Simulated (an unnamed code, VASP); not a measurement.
**Re: VASP beside the unnamed code**

```
Re
1.0
     2.77477    0.00000    0.00000
    -1.38739    2.40302    0.00000
     0.00000    0.00000    4.48588
Re
2
Direct
  0.33333 0.66667 0.25000
  0.66667 0.33333 0.75000
```

Alike in both runs: task electric field gradients; functional PBE; k mesh 14 × 14 × 8; occupations fermi-dirac, width 0.08 eV; no spin polarisation.

|  | VASP | unnamed code |
| --- | --- | --- |
| version | VASP 6.6.1 | unnamed code |
| potentials or method | VASP PAW PBE potentials, release 64 (Re), cutoff 520 eV | all-electron PAW with datasets made for the crystal, scalar-relativistic |

```tsv
	VASP	unnamed code	unnamed code less VASP
pressure (GPa)	-0.5	0.1	+0.65
traceless stress, the component that is largest in VASP (GPa)	-0.12	0.01	+0.130
size of Vzz on the site where it differs most (V/Å²)	69.3	60.9	-8.34
```

The unnamed code ran all-electron here, and VASP with PAW potentials.

Neither program's run includes spin-orbit coupling.

How long it took:

|  | VASP | unnamed code |
| --- | --- | --- |
| wall time | not given | 46 s |
| run on | 1 core | 1 thread |
| processor | Intel Xeon 6975P-C (Granite Rapids) | Arm Neoverse V1 |
| launch command | `mpirun -np 1 vasp_std > vasp.out` | `dft run input.yaml --threads 1 --pin off --max-ram 2048MiB --backend cpu --events-out ev --progress --plain --runs-dir out` |

Each run was timed once on a shared host, so it is rough. A time includes anything else that the run computed. The unnamed code was a development build. These times show the scale of the cost.
